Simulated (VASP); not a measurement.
# ZnO2 (R-3) in VASP: a series of runs, part 2 of 2

VASP 6.6.1. The steps go on from the part before.

### Step 3. Single point, PBEsol (9.31 Å³/atom)

This run uses another cell than the first one, of 9.31 Å³/atom.

File INCAR:

```
SYSTEM = ZnO2
PREC = Accurate
ENCUT = 600
EDIFF = 1E-6
ISMEAR = 0
SIGMA = 0.05
LREAL = .False.
LASPH = .True.
NELM = 120
ALGO = Normal
ISIF = 2
LWAVE = .False.
LCHARG = .False.
GGA = PS
NBANDS = 60
GGA_COMPAT = .False.
```

File KPOINTS:

```
regular mesh
0
Gamma
  6 6 6
  0 0 0
```

File POSCAR:

```
ZnO2
1.0
    4.8340167909      0.3015594923      0.3015594923
    0.3015594923      4.8340167909      0.3015594923
    0.3015594923      0.3015594923      4.8340167909
Zn O
4 8
Direct
    0.0000000000      0.5000000000      0.5000000000
    0.5000000000      0.5000000000      0.0000000000
    0.5000000000      0.0000000000      0.5000000000
    0.0000000000      0.0000000000      0.0000000000
    0.4125424092      0.0874575908      0.9125424092
    0.0874575908      0.9125424092      0.4125424092
    0.9125424092      0.4125424092      0.0874575908
    0.5874575908      0.5874575908      0.5874575908
    0.4125424092      0.4125424092      0.4125424092
    0.0874575908      0.5874575908      0.9125424092
    0.9125424092      0.0874575908      0.5874575908
    0.5874575908      0.9125424092      0.0874575908
```

Potentials or basis: VASP PAW PBE potentials, release 64 (Zn, O).

On the command line:

```
$ cat potpaw_PBE.64/Zn/POTCAR potpaw_PBE.64/O/POTCAR > POTCAR
$ mpirun -np 1 vasp_std > vasp.out
```

OUTCAR:

```text
SYSTEM = ZnO2
   PREC = Accurate
   ENCUT = 600
   EDIFF = 1E-6
   ISMEAR = 0
   LREAL = .False.
   LASPH = .True.
   NELM = 120
   ISIF = 2
   GGA = PS

 ion  position               nearest neighbor table
   1  0.000  0.500  0.500-   8 2.00   9 2.00   6 2.08  11 2.08  10 2.20   7 2.20
   2  0.500  0.500  0.000-   8 2.00   9 2.00   7 2.08  10 2.08   5 2.20  12 2.20
   3  0.500  0.000  0.500-   8 2.00   9 2.00   5 2.08  12 2.08  11 2.20   6 2.20
   4  0.000  0.000  0.000-   5 2.08   6 2.08   7 2.08  10 2.08  11 2.08  12 2.08
   5  0.413  0.087  0.913-  12 1.41   4 2.08   3 2.08   2 2.20
   6  0.087  0.913  0.413-  11 1.41   4 2.08   1 2.08   3 2.20
   7  0.913  0.413  0.087-  10 1.41   4 2.08   2 2.08   1 2.20
   8  0.587  0.587  0.587-   9 1.65   2 2.00   3 2.00   1 2.00
   9  0.413  0.413  0.413-   8 1.65   2 2.00   3 2.00   1 2.00
  10  0.087  0.587  0.913-   7 1.41   4 2.08   2 2.08   1 2.20
  11  0.913  0.087  0.587-   6 1.41   4 2.08   1 2.08   3 2.20
  12  0.587  0.913  0.087-   5 1.41   4 2.08   3 2.08   2 2.20

  LATTYP: Found a trigonal (rhomboedric) cell.
 ALAT       =     4.8527924528
 COS(alpha) =     0.1276635746

  Lattice vectors:

 A1 = (   4.8340167909,   0.3015594923,   0.3015594923)
 A2 = (   0.3015594923,   4.8340167909,   0.3015594923)
 A3 = (   0.3015594923,   0.3015594923,   4.8340167909)

Analysis of symmetry for initial positions (statically):
=====================================================================
 Subroutine PRICEL returns:
 Original cell was already a primitive cell.

 Routine SETGRP: Setting up the symmetry group for a
 trigonal (rhombohedral) supercell.

 Subroutine GETGRP returns: Found  6 space group operations
 (whereof  6 operations were pure point group operations)
 out of a pool of 12 trial point group operations.

The static configuration has the point symmetry S_6 .

Analysis of symmetry for dynamics (positions and initial velocities):
=====================================================================
 Subroutine PRICEL returns:
 Original cell was already a primitive cell.

 Routine SETGRP: Setting up the symmetry group for a
 trigonal (rhombohedral) supercell.

 Subroutine GETGRP returns: Found  6 space group operations
 (whereof  6 operations were pure point group operations)
 out of a pool of 12 trial point group operations.

The dynamic configuration has the point symmetry S_6 .

 Subroutine INISYM returns: Found  6 space group operations
 (whereof  6 operations are pure point group operations),
 and found     1 'primitive' translations

----------------------------------------------------------------------------------------

                                     Primitive cell

  volume of cell :     111.6960

  direct lattice vectors                    reciprocal lattice vectors
     4.834016791  0.301559492  0.301559492     0.208394036 -0.012236835 -0.012236835
     0.301559492  4.834016791  0.301559492    -0.012236835  0.208394036 -0.012236835
     0.301559492  0.301559492  4.834016791    -0.012236835 -0.012236835  0.208394036

  length of vectors
[... 61 lines left out ...]
  0.333333 -0.000000  0.000000      6.000000
  0.500000 -0.000000 -0.000000      3.000000
  0.166667  0.166667 -0.000000      6.000000
  0.333333  0.166667 -0.000000      6.000000
[... 16 lines left out ...]
  0.333333  0.333333  0.166667      6.000000
  0.500000  0.333333  0.166667      6.000000
 [... further k-points ...]
   k-points           NKPTS =     40   k-points in BZ     NKDIM =     40   number of bands    NBANDS=     60
   number of dos      NEDOS =    301   number of ions     NIONS =     12
   total plane-waves  NPLWV =  64000
   dimension x,y,z NGX =    40 NGY =   40 NGZ =   40
   dimension x,y,z NGXF=    80 NGYF=   80 NGZF=   80
   ions per type =               4   8
   NGX,Y,Z   is equivalent  to a cutoff of  13.70, 13.70, 13.70 a.u.
   NGXF,Y,Z  is equivalent  to a cutoff of  27.41, 27.41, 27.41 a.u.
 SYSTEM =  ZnO2
   PREC   = accura    normal or accurate (medium, high low for compatibility)
   ISTART =      0    job   : 0-new  1-cont  2-samecut
   ICHARG =      2    charge: 1-file 2-atom 10-const
   ISPIN  =      1    spin polarized calculation?
   LNONCOLLINEAR =      F non collinear calculations
   LSORBIT =      F    spin-orbit coupling
   LASPH  =      T    aspherical Exc in radial PAW
   ENCUT  =  600.0 eV  44.10 Ry    6.64 a.u.   9.69  9.69  9.69*2*pi/ulx,y,z
   NELM   =    120;   NELMIN=  2; NELMDL= -5     # of ELM steps
   EDIFF  = 0.1E-05   stopping-criterion for ELM
   LREAL  =      F    real-space projection
   EDIFFG = 0.1E-04   stopping-criterion for IOM
   NSW    =      0    number of steps for IOM
   IBRION =     -1    ionic relax: 0-MD 1-quasi-New 2-CG
   NFREE  =      0    steps in history (QN), initial steepest desc. (CG)
   ISIF   =      2    stress and relaxation
   ISYM   =      2    0-nonsym 1-usesym 2-fastsym
   POTIM  = 0.5000    time-step for ionic-motion
   TEBEG  =    0.0;   TEEND  =   0.0 temperature during run
   PSTRESS=    0.0 pullay stress
   NELECT =      96.0000    total number of electrons
   NUPDOWN=      -1.0000    fix difference up-down
   EMIN   =  10.00;   EMAX   =-10.00  energy-range for DOS
   EFERMI =   0.00;   METHOD = LEGACY
   ISMEAR =     0;   SIGMA  =   0.05  broadening in eV -4-tet -1-fermi 0-gaus
   EFERMI_NEDOS =   21; number of points for ismear=-14 and -15
   IALGO  =     38    algorithm
   IMIX   =      4    mixing-type and parameters
     AMIX     =   0.40;   BMIX     =  1.00
     AMIX_MAG =   1.60;   BMIX_MAG =  1.00
  volume/ion in A,a.u.               =       9.31        62.81
  Fermi-wavevector in a.u.,A,eV,Ry     =   1.556513  2.941383 32.963272  2.422732
  Thomas-Fermi vector in A             =   2.660298
   LORBIT       =      0    0 simple, 1 ext, 2 COOP (PROOUT), +10 PAW based schemes
   GGA     = PS    functional components
   LHFCALC =     F    Hartree Fock is set to
   AEXX    =    0.0000 exact exchange contribution
   IVDW    =     0    specifies the selected vdW correction
   LEPSILON=     F    determine dielectric tensor
   LRPA    =     F    only Hartree local field effects (RPA)
 non-spin polarized calculation
 Gauss-broadening in eV      SIGMA  =   0.05
  energy-cutoff  :      600.00
  volume of cell :      111.70
 maximum number of plane-waves:      3757
   NGX = 19   NGY = 19   NGZ = 19

 number of electron      96.0000001 magnetization

 Free energy of the ion-electron system (eV)
  ---------------------------------------------------
  ext. energy  EPLUGINS =         0.00000000
  ---------------------------------------------------
  free energy    TOTEN  =       -55.69418610 eV

  energy without entropy =      -55.69161454  energy(sigma->0) =      -55.69290032

 E-fermi :   3.6987     XC(G=0): -12.1472

 val. band max:        3.6888096700   @ k =   0.3333  -0.0000   0.0000
 cond. band min:       3.7245827945   @ k =   0.3333   0.3333   0.1667
 fundamental gap:      0.0357731246
 Fermi energy:         3.6987130797

 k-point     1 :       0.0000    0.0000    0.0000
  band No.  band energies     occupation
      1     -19.8681      2.00000
      2     -19.2282      2.00000
      3     -19.2282      2.00000
      4     -17.6732      2.00000
      5     -13.9481      2.00000
      6     -12.1011      2.00000
[... 1501 lines left out ...]
     59      12.1400      0.00000
     60      13.2769      0.00000

 [... further k-points ...]
[... 5 lines left out ...]
  --------------------------------------------------------------------------------------
  -------------------------------------------------------------------------------------
  Total        6.0957819      6.0957819      6.0957819     -8.1521833     -8.1521833     -8.1521833
  in kB       87.4384364     87.4384364     87.4384364   -116.9356409   -116.9356409   -116.9356409
  external PRESSURE =      87.4384364 kB  Pullay stress =       0.0000000 kB

 VOLUME and BASIS-vectors are now :
 -----------------------------------------------------------------------------
  energy-cutoff  :      600.00
  volume of cell :      111.70
      direct lattice vectors                 reciprocal lattice vectors
     4.834016791  0.301559492  0.301559492     0.208394036 -0.012236835 -0.012236835
     0.301559492  4.834016791  0.301559492    -0.012236835  0.208394036 -0.012236835
     0.301559492  0.301559492  4.834016791    -0.012236835 -0.012236835  0.208394036

 POSITION                                       TOTAL-FORCE (eV/Angst)
 -----------------------------------------------------------------------------------
      0.30156      2.56779      2.56779        -0.000000      0.000000     -0.000000
      2.56779      2.56779      0.30156        -0.000000      0.000000     -0.000000
      2.56779      0.30156      2.56779        -0.000000      0.000000     -0.000000
      0.00000      0.00000      0.00000        -0.000000      0.000000     -0.000000
      2.29580      0.82236      4.56203        -0.986494      1.349689     -1.060307
      0.82236      4.56203      2.29580         1.349689     -1.060307     -0.986494
      4.56203      2.29580      0.82236        -1.060307     -0.986494      1.349689
      3.19409      3.19409      3.19409        -0.685416     -0.685416     -0.685416
      2.24305      2.24305      2.24305         0.685416      0.685416      0.685416
      0.87511      3.14134      4.61477         1.060307      0.986494     -1.349689
      4.61477      0.87511      3.14134        -1.349689      1.060307      0.986494
      3.14134      4.61477      0.87511         0.986494     -1.349689      1.060307
 -----------------------------------------------------------------------------------
    total drift:                               -0.000000      0.000000     -0.000000

  FREE ENERGIE OF THE ION-ELECTRON SYSTEM (eV)
  ---------------------------------------------------
  free  energy   TOTEN  =       -55.6941861018 eV

  energy  without entropy=      -55.6916145399  energy(sigma->0) =      -55.69290032
```

It took 6.6 min on 1 thread of Oxide Virtual Turin-like, shared host; peak memory 0.35 GiB.

What came out:

```
Free energy            : -55.6942 eV
Pressure               : 8.7 GPa
Largest force          : 1.980 eV/Å
Band gap on the k mesh : zero (bands 48 and 49 overlap by 0.19 eV)
```

Forces on the atoms (eV/Å):
```
Zn   0.000  0.000  0.000
Zn   0.000  0.000  0.000
Zn   0.000  0.000  0.000
Zn   0.000  0.000  0.000
O   -0.986  1.350 -1.060
O    1.350 -1.060 -0.986
O   -1.060 -0.986  1.350
O   -0.685 -0.685 -0.685
O    0.685  0.685  0.685
O    1.060  0.986 -1.350
O   -1.350  1.060  0.986
O    0.986 -1.350  1.060
```

Caveat: the cell stands under pressure; semilocal functionals underestimate gaps, so a narrow gap can read as zero; the PAW data sets were made with another functional, which shifts forces and pressure a little.
